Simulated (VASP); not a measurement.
# NaHF2 (P1) in VASP: single point with LDA

Aim: the single point of NaHF2 with LDA.

Everything below comes from runs of VASP 6.6.1. Logs are shortened: lines on timing, memory, paths and dates and some standing lists are left out, and cuts for length are marked.

## (1) The cell of the first run

The typed cell holds 4 atoms: a = 4.917 Å, b = 4.917 Å, c = 4.917 Å, α = 39.79°, β = 39.79°, γ = 39.79°.

## (2) Single point, LDA (atom 3 moved 0.30 Å)

INCAR

```
ALGO = Fast
EDIFF = 1E-6
ENCUT = 520
GGA = CA
ISIF = 2
ISMEAR = 0
LASPH = True
LCHARG = True
LELF = True
LREAL = False
LVHAR = True
LWAVE = False
NBANDS = 19
NELM = 100
PREC = Accurate
SIGMA = 0.05
```

KPOINTS

```
k-points
0
Gamma
  9 9 9
```

POSCAR

```
NaHF2
1.0
    1.6730458035      0.9659334450      4.5215772317
   -1.6730458035      0.9659334450      4.5215772317
    0.0000000000     -1.9318668900      4.5215772317
Na H F
1 1 2
Direct
   -0.0224486395      0.0138188292      0.0142803872
    0.4775513605      0.5138188292      0.5142803872
    0.4835467959      0.3747443897      0.3733597157
    0.5613504832      0.5976179519      0.5980795099
```

Potentials or basis: VASP PAW LDA potentials, release 64 (Na_pv, H, F).

Started as:

```bash
> cat potpaw_LDA.64/Na_pv/POTCAR potpaw_LDA.64/H/POTCAR potpaw_LDA.64/F/POTCAR > POTCAR
> mpirun -np 1 vasp_std > vasp.out
```

OUTCAR:

```text
EDIFF = 1E-6
   ENCUT = 520
   GGA = CA
   ISIF = 2
   ISMEAR = 0
   LASPH = True
   LREAL = False
   NELM = 100
   PREC = Accurate

 ion  position               nearest neighbor table
   1  0.978  0.014  0.014-   3 1.94   4 2.24   4 2.24   4 2.24   3 2.32   3 2.33
   2  0.478  0.514  0.514-   4 1.14   3 1.27
   3  0.484  0.375  0.373-   2 1.27   1 1.94   1 2.32   1 2.33
   4  0.561  0.598  0.598-   2 1.14   1 2.24   1 2.24   1 2.24

  LATTYP: Found a trigonal (rhomboedric) cell.
 ALAT       =     4.9169879340
 COS(alpha) =     0.7684486207

  Lattice vectors:

 A1 = (   1.6730458035,   0.9659334450,   4.5215772317)
 A2 = (  -1.6730458035,   0.9659334450,   4.5215772317)
 A3 = (   0.0000000000,  -1.9318668900,   4.5215772317)

Analysis of symmetry for initial positions (statically):
=====================================================================
 Subroutine PRICEL returns:
 Original cell was already a primitive cell.

 Routine SETGRP: Setting up the symmetry group for a
 trigonal (rhombohedral) supercell.

 Subroutine GETGRP returns: Found  1 space group operations
 (whereof  1 operations were pure point group operations)
 out of a pool of 12 trial point group operations.

The static configuration has the point symmetry C_1 .

Analysis of symmetry for dynamics (positions and initial velocities):
=====================================================================
 Subroutine PRICEL returns:
 Original cell was already a primitive cell.

 Routine SETGRP: Setting up the symmetry group for a
 trigonal (rhombohedral) supercell.

 Subroutine GETGRP returns: Found  1 space group operations
 (whereof  1 operations were pure point group operations)
 out of a pool of 12 trial point group operations.

The dynamic configuration has the point symmetry C_1 .

 Subroutine INISYM returns: Found  1 space group operations
 (whereof  1 operations are pure point group operations),
 and found     1 'primitive' translations

----------------------------------------------------------------------------------------

                                     Primitive cell

  volume of cell :      43.8426

  direct lattice vectors                    reciprocal lattice vectors
     1.673045803  0.965933445  4.521577232     0.298856133  0.172544669  0.073720588
    -1.673045803  0.965933445  4.521577232    -0.298856133  0.172544669  0.073720588
     0.000000000 -1.931866890  4.521577232     0.000000000 -0.345089338  0.073720588

  length of vectors
     4.916987934  4.916987934  4.916987934     0.352875866  0.352875866  0.352875866

  position of ions in fractional coordinates (direct lattice)
     0.977551361  0.013818829  0.014280387
     0.477551361  0.513818829  0.514280387
     0.483546796  0.374744390  0.373359716
     0.561350483  0.597617952  0.598079510

  ion indices of the primitive-cell ions
   primitive index   ion index
                 1           1
                 2           2
                 3           3
                 4           4

----------------------------------------------------------------------------------------

 KPOINTS: k-points

Automatic generation of k-mesh.
 Grid dimensions read from file:
 generate k-points for:    9    9    9

 Generating k-lattice:

  Cartesian coordinates                     Fractional coordinates (reciprocal lattice)
     0.033206237  0.019171630  0.008191176     0.111111111 -0.000000000  0.000000000
    -0.033206237  0.019171630  0.008191176    -0.000000000  0.111111111  0.000000000
     0.000000000 -0.038343260  0.008191176     0.000000000  0.000000000  0.111111111

  Length of vectors
     0.039208430  0.039208430  0.039208430

  Shift w.r.t. Gamma in fractional coordinates (k-lattice)
     0.000000000  0.000000000  0.000000000

 Subroutine IBZKPT returns following result:
 ===========================================

 Found    365 irreducible k-points:

 Following reciprocal coordinates:
            Coordinates               Weight
  0.000000  0.000000  0.000000      1.000000
  0.111111 -0.000000  0.000000      2.000000
 -0.000000  0.111111  0.000000      2.000000
  0.000000  0.000000  0.111111      2.000000
  0.222222 -0.000000  0.000000      2.000000
 -0.000000  0.222222  0.000000      2.000000
[... 16 lines left out ...]
  0.333333  0.111111 -0.000000      2.000000
 -0.333333 -0.000000 -0.111111      2.000000
 [... further k-points ...]
   k-points           NKPTS =    365   k-points in BZ     NKDIM =    365   number of bands    NBANDS=     19
   number of dos      NEDOS =    301   number of ions     NIONS =      4
   total plane-waves  NPLWV =  64000
   dimension x,y,z NGX =    40 NGY =   40 NGZ =   40
   dimension x,y,z NGXF=    80 NGYF=   80 NGZF=   80
   ions per type =               1   1   2
   NGX,Y,Z   is equivalent  to a cutoff of  13.52, 13.52, 13.52 a.u.
   NGXF,Y,Z  is equivalent  to a cutoff of  27.05, 27.05, 27.05 a.u.
 SYSTEM =  unknown system
   PREC   = accura    normal or accurate (medium, high low for compatibility)
   ISTART =      0    job   : 0-new  1-cont  2-samecut
   ICHARG =      2    charge: 1-file 2-atom 10-const
   ISPIN  =      1    spin polarized calculation?
   LNONCOLLINEAR =      F non collinear calculations
   LSORBIT =      F    spin-orbit coupling
   LASPH  =      T    aspherical Exc in radial PAW
   ENCUT  =  520.0 eV  38.22 Ry    6.18 a.u.   9.14  9.14  9.14*2*pi/ulx,y,z
   NELM   =    100;   NELMIN=  2; NELMDL= -5     # of ELM steps
   EDIFF  = 0.1E-05   stopping-criterion for ELM
   LREAL  =      F    real-space projection
   EDIFFG = 0.1E-04   stopping-criterion for IOM
   NSW    =      0    number of steps for IOM
   IBRION =     -1    ionic relax: 0-MD 1-quasi-New 2-CG
   NFREE  =      0    steps in history (QN), initial steepest desc. (CG)
   ISIF   =      2    stress and relaxation
   ISYM   =      2    0-nonsym 1-usesym 2-fastsym
   POTIM  = 0.5000    time-step for ionic-motion
   TEBEG  =    0.0;   TEEND  =   0.0 temperature during run
   PSTRESS=    0.0 pullay stress
   NELECT =      22.0000    total number of electrons
   NUPDOWN=      -1.0000    fix difference up-down
   EMIN   =  10.00;   EMAX   =-10.00  energy-range for DOS
   EFERMI =   0.00;   METHOD = LEGACY
   ISMEAR =     0;   SIGMA  =   0.05  broadening in eV -4-tet -1-fermi 0-gaus
   EFERMI_NEDOS =   21; number of points for ismear=-14 and -15
   IALGO  =     68    algorithm
   IMIX   =      4    mixing-type and parameters
     AMIX     =   0.40;   BMIX     =  1.00
     AMIX_MAG =   1.60;   BMIX_MAG =  1.00
  volume/ion in A,a.u.               =      10.96        73.97
  Fermi-wavevector in a.u.,A,eV,Ry     =   1.300919  2.458381 23.026373  1.692391
  Thomas-Fermi vector in A             =   2.432087
   LORBIT       =      0    0 simple, 1 ext, 2 COOP (PROOUT), +10 PAW based schemes
   GGA     = CA    functional components
   LHFCALC =     F    Hartree Fock is set to
   AEXX    =    0.0000 exact exchange contribution
   IVDW    =     0    specifies the selected vdW correction
   LEPSILON=     F    determine dielectric tensor
   LRPA    =     F    only Hartree local field effects (RPA)
 non-spin polarized calculation
 RMM-DIIS sequential band-by-band and
 Gauss-broadening in eV      SIGMA  =   0.05
  energy-cutoff  :      520.00
  volume of cell :       43.84
 maximum number of plane-waves:      1199
 NGX is ok and might be reduce to    40
   NGX = 19   NGY = 19   NGZ = 19

 number of electron      22.0000006 magnetization

 Free energy of the ion-electron system (eV)
  ---------------------------------------------------
  ext. energy  EPLUGINS =         0.00000000
  ---------------------------------------------------
  free energy    TOTEN  =       -18.48999505 eV

  energy without entropy =      -18.48999505  energy(sigma->0) =      -18.48999505

 E-fermi :  -3.5461     XC(G=0):  -9.2506

 val. band max:       -3.7751390256   @ k =   0.4444   0.4444   0.4444
 cond. band min:       2.7753394270   @ k =   0.0000   0.0000   0.0000
 fundamental gap:      6.5504784526
 Fermi energy:        -3.5460816939

 k-point     1 :       0.0000    0.0000    0.0000
  band No.  band energies     occupation
      1     -24.0356      2.00000
      2     -23.0635      2.00000
      3     -21.7406      2.00000
      4     -21.7405      2.00000
      5     -21.3198      2.00000
      6      -8.7653      2.00000
[... 11 lines left out ...]
     18      17.5524      0.00000
     19      17.8627      0.00000

 k-point     2 :       0.1111   -0.0000    0.0000
  band No.  band energies     occupation
      1     -24.0457      2.00000
      2     -23.0425      2.00000
      3     -21.7442      2.00000
      4     -21.7202      2.00000
      5     -21.3424      2.00000
      6      -8.7227      2.00000
[... 11 lines left out ...]
     18      16.8742      0.00000
     19      17.5046      0.00000

 k-point     3 :      -0.0000    0.1111    0.0000
  band No.  band energies     occupation
      1     -24.0393      2.00000
      2     -23.0411      2.00000
      3     -21.7539      2.00000
      4     -21.7210      2.00000
      5     -21.3407      2.00000
      6      -8.7066      2.00000
[... 11 lines left out ...]
     18      16.8788      0.00000
     19      17.7304      0.00000

 k-point     4 :       0.0000    0.0000    0.1111
  band No.  band energies     occupation
      1     -24.0391      2.00000
      2     -23.0410      2.00000
      3     -21.7539      2.00000
      4     -21.7212      2.00000
      5     -21.3407      2.00000
      6      -8.7063      2.00000
[... 11 lines left out ...]
     18      16.8811      0.00000
     19      17.7266      0.00000

 k-point     5 :       0.2222   -0.0000    0.0000
  band No.  band energies     occupation
      1     -24.0711      2.00000
      2     -22.9818      2.00000
      3     -21.7536      2.00000
      4     -21.6872      2.00000
      5     -21.3874      2.00000
      6      -8.6141      2.00000
[... 11 lines left out ...]
     18      15.8254      0.00000
     19      17.3174      0.00000

 k-point     6 :      -0.0000    0.2222    0.0000
  band No.  band energies     occupation
      1     -24.0483      2.00000
      2     -22.9789      2.00000
      3     -21.7672      2.00000
      4     -21.7038      2.00000
      5     -21.3865      2.00000
      6      -8.5527      2.00000
[... 11 lines left out ...]
     18      16.1282      0.00000
     19      17.4427      0.00000

 k-point     7 :       0.0000    0.0000    0.2222
  band No.  band energies     occupation
      1     -24.0478      2.00000
      2     -22.9788      2.00000
      3     -21.7671      2.00000
      4     -21.7042      2.00000
      5     -21.3869      2.00000
      6      -8.5515      2.00000
[... 11 lines left out ...]
     18      16.1127      0.00000
     19      17.4465      0.00000

 k-point     8 :       0.3333    0.0000    0.0000
  band No.  band energies     occupation
      1     -24.1005      2.00000
      2     -22.8979      2.00000
      3     -21.7642      2.00000
      4     -21.7054      2.00000
      5     -21.3968      2.00000
      6      -8.4899      2.00000
[... 256 lines left out ...]
 k-point    20 :      -0.1111   -0.2222   -0.0000
  band No.  band energies     occupation
      1     -24.0207      2.00000
      2     -23.0337      2.00000
      3     -21.7674      2.00000
      4     -21.7059      2.00000
      5     -21.3610      2.00000
      6      -8.5786      2.00000
[... 11 lines left out ...]
     18      16.2897      0.00000
     19      17.3393      0.00000

 k-point    21 :       0.1111    0.0000    0.2222
  band No.  band energies     occupation
      1     -24.0206      2.00000
      2     -23.0337      2.00000
      3     -21.7674      2.00000
      4     -21.7058      2.00000
      5     -21.3612      2.00000
      6      -8.5770      2.00000
[... 11 lines left out ...]
     18      16.2921      0.00000
     19      17.3405      0.00000

 k-point    22 :      -0.0000   -0.1111   -0.2222
  band No.  band energies     occupation
      1     -24.0605      2.00000
      2     -22.9779      2.00000
      3     -21.7574      2.00000
      4     -21.6929      2.00000
      5     -21.4066      2.00000
      6      -8.5301      2.00000
[... 11 lines left out ...]
     18      16.1661      0.00000
     19      17.1549      0.00000

 k-point    23 :       0.3333    0.1111   -0.0000
  band No.  band energies     occupation
      1     -24.0612      2.00000
      2     -22.9720      2.00000
      3     -21.7713      2.00000
      4     -21.6864      2.00000
      5     -21.3800      2.00000
      6      -8.5065      2.00000
[... 11 lines left out ...]
     18      15.8865      0.00000
     19      16.9373      0.00000

 k-point    24 :      -0.3333   -0.0000   -0.1111
  band No.  band energies     occupation
      1     -24.0615      2.00000
      2     -22.9720      2.00000
      3     -21.7712      2.00000
      4     -21.6867      2.00000
      5     -21.3795      2.00000
      6      -8.5057      2.00000
[... 11 lines left out ...]
     18      15.8902      0.00000
     19      16.9341      0.00000

 [... further k-points ...]

------------------------ aborting loop because EDIFF is reached ----------------------------------------

  FORCE on cell =-STRESS in cart. coord.  units (eV):
  Direction    XX          YY          ZZ          XY          YZ          ZX
  --------------------------------------------------------------------------------------
  -------------------------------------------------------------------------------------
  Total        1.0422489      0.2690458     -1.9499141      0.6552217     -0.5038512     -0.8745947
  in kB       38.0877910      9.8319708    -71.2573764     23.9443260    -18.4126629    -31.9610593
  external PRESSURE =      -7.7792049 kB  Pullay stress =       0.0000000 kB

 VOLUME and BASIS-vectors are now :
 -----------------------------------------------------------------------------
  energy-cutoff  :      520.00
  volume of cell :       43.84
      direct lattice vectors                 reciprocal lattice vectors
     1.673045803  0.965933445  4.521577232     0.298856133  0.172544669  0.073720588
    -1.673045803  0.965933445  4.521577232    -0.298856133  0.172544669  0.073720588
     0.000000000 -1.931866890  4.521577232     0.000000000 -0.345089338  0.073720588

 POSITION                                       TOTAL-FORCE (eV/Angst)
 -----------------------------------------------------------------------------------
      1.61237      0.93001      4.54713         1.046963      0.605252     -0.523998
     -0.06068     -0.03592      6.80792         0.607956      0.360081     -0.061710
      0.18203      0.10777      5.56900        -1.498790     -0.873278      1.905923
     -0.06068     -0.03592      7.94463        -0.156129     -0.092056     -1.320216
 -----------------------------------------------------------------------------------
    total drift:                                0.000348      0.000161     -0.000291

  FREE ENERGIE OF THE ION-ELECTRON SYSTEM (eV)
  ---------------------------------------------------
  free  energy   TOTEN  =       -18.4899950490 eV

  energy  without entropy=      -18.4899950490  energy(sigma->0) =      -18.48999505
```

Run time: 7.9 min. Hardware: 1 thread of AMD EPYC 9R45 (Zen 5), shared host; peak memory 0.35 GiB.

What came out:

```
Free energy            : -18.4900 eV
Pressure               : -0.8 GPa
Largest force          : 2.577 eV/Å
Band gap on the k mesh : 6.55 eV (least direct gap 6.74 eV)
```

Forces on the atoms (eV/Å):
```
Na   1.047  0.605 -0.524
H    0.608  0.360 -0.062
F   -1.499 -0.873  1.906
F   -0.156 -0.092 -1.320
```

Stress tensor (GPa, compression positive):
```
 3.81  2.39 -3.20
 2.39  0.98 -1.84
-3.20 -1.84 -7.13
```

Caveat: the cell differs from its parent crystal (atom 3 moved 0.30 Å); an odd mesh through Γ misses points on the zone boundary, where band edges can lie; forces of over 1 eV/Å act on the atoms, so gaps and moduli don't describe the material at rest.
